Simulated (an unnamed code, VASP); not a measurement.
**One calculation of SrTiO3, two programs**

File POSCAR:

```
SrTiO3
1.0
    4.0194532084      0.0000000000      0.0000000000
    0.0000000000      4.0194532084      0.0000000000
    0.0000000000      0.0000000000      3.8876288570
Sr O Ti
1 3 1
Direct
    0.0000000000      0.0000000000      0.0000000000
    0.5000000000      0.5000000000      0.0000000000
    0.0000000000      0.5000000000      0.5000000000
    0.5000000000      0.0000000000      0.5000000000
    0.5000000000      0.5000000000      0.5000000000
```

File INCAR.step1:

```
SYSTEM = SrTiO3
PREC     = Accurate       ! precision mode
ENCUT    = 660            ! plane-wave cutoff, eV
ISMEAR   = 0              ! smearing method
SIGMA    = 0.02           ! smearing width, eV
LREAL    = .FALSE.        ! projectors in reciprocal space
LASPH    = .TRUE.         ! aspherical terms in the spheres
NELM     = 120            ! most SCF steps
NBANDS   = 28             ! bands
GGA      = PE             ! functional
ALGO     = Normal         ! electronic algorithm
EDIFF    = 1E-5           ! SCF threshold, eV
LWAVE    = .TRUE.         ! write WAVECAR
LCHARG   = .FALSE.        ! write CHGCAR
GGA_COMPAT= .FALSE.
```

The input INCAR.step2:

```
SYSTEM = SrTiO3
PREC     = Accurate       ! precision mode
ENCUT    = 660            ! plane-wave cutoff, eV
EDIFF    = 1E-6           ! SCF threshold, eV
ISMEAR   = 0              ! smearing method
SIGMA    = 0.02           ! smearing width, eV
LREAL    = .FALSE.        ! projectors in reciprocal space
LASPH    = .TRUE.         ! aspherical terms in the spheres
NELM     = 120            ! most SCF steps
ALGO     = Normal         ! electronic algorithm
ISIF     = 2              ! what is computed and relaxed
LWAVE    = .FALSE.        ! write WAVECAR
LCHARG   = .TRUE.         ! write CHGCAR
METAGGA  = R2SCAN         ! meta-GGA
LMIXTAU  = .TRUE.       
LELF     = .TRUE.         ! ELF
LVHAR    = .TRUE.       
NBANDS   = 28             ! bands
ISTART   = 1            
GGA_COMPAT= .FALSE.
```

The input KPOINTS:

```
Automatic mesh
0
G
  8 8 8
  0 0 0
```

Input for the unnamed code:

```yaml
crystal:
  lattice:
    - [4.0194532084, 0.0, 0.0]
    - [0.0, 4.0194532084, 0.0]
    - [0.0, 0.0, 3.887628857]
  atoms:
    - { symbol: Sr, position: [0.0, 0.0, 0.0] }
    - { symbol: O, position: [0.5, 0.5, 0.0] }
    - { symbol: Ti, position: [0.5, 0.5, 0.5] }
    - { symbol: O, position: [0.0, 0.5, 0.5] }
    - { symbol: O, position: [0.5, 0.0, 0.5] }
basis:
  ecutwfc: 500
kpoints:
  mp_grid: { grid: [8, 8, 8] }
  band_path:
    path:
      - [[0.0, 0.0, 0.0], [0.0, 0.5, 0.0], [0.5, 0.5, 0.0], [0.0, 0.0, 0.0], [0.0, 0.0, 0.5], [0.0, 0.5, 0.5], [0.5, 0.5, 0.5], [0.0, 0.0, 0.5]]
      - [[0.0, 0.5, 0.0], [0.0, 0.5, 0.5]]
      - [[0.5, 0.5, 0.0], [0.5, 0.5, 0.5]]
    npoints: 10
hamiltonian:
  xc: r2scan
  pseudopotentials: { kind: paw, paw: { folder: soft_1 } }
scf:
  occupations: { method: gaussian, width: 0.02 }
  n_extra_bands: 8
output:
  forces: true
  stress: true
  eigenvalues: true
```

Alike in both runs: task single point; functional r2SCAN; k mesh 8 × 8 × 8; occupations gaussian, width 0.02 eV; no spin polarisation.

```csv
,VASP,unnamed code
version,VASP 6.6.1,unnamed code
potentials or method,"VASP PAW PBE potentials, release 64 (Sr_sv, O, Ti_sv)","scalar-relativistic, plane waves, PAW"
plane-wave cutoff (eV),660,500
valence electrons in the cell,40,40
```

```csv
,VASP,unnamed code,unnamed code less VASP
gap on the k mesh at the Fermi level (eV),2.11,2.10,-0.008
least direct gap on the mesh (eV),2.52,2.49,-0.029
pressure (GPa),-7.9,-8.4,-0.51
```

VASP's potentials were made for PBE, not for r2SCAN.

Time and hardware:

|  | unnamed code | VASP |
| --- | --- | --- |
| wall time | 7.8 s | not given |
| run on | 4 threads | 1 core |
| processor | Intel Xeon Platinum 8259CL (Skylake/Cascade Lake) | virtual AMD Turin |
| launch command | `dft run input.yaml --threads 4 --pin off --max-ram 12288MiB --backend cpu --events-out ev --progress --plain --runs-dir out` | `mpirun -np 1 vasp_std > vasp.out` |

Each time is that of a single run on a host shared with other jobs, which can slow it. A run may also have computed things that aren't shown. The unnamed code was a development build.
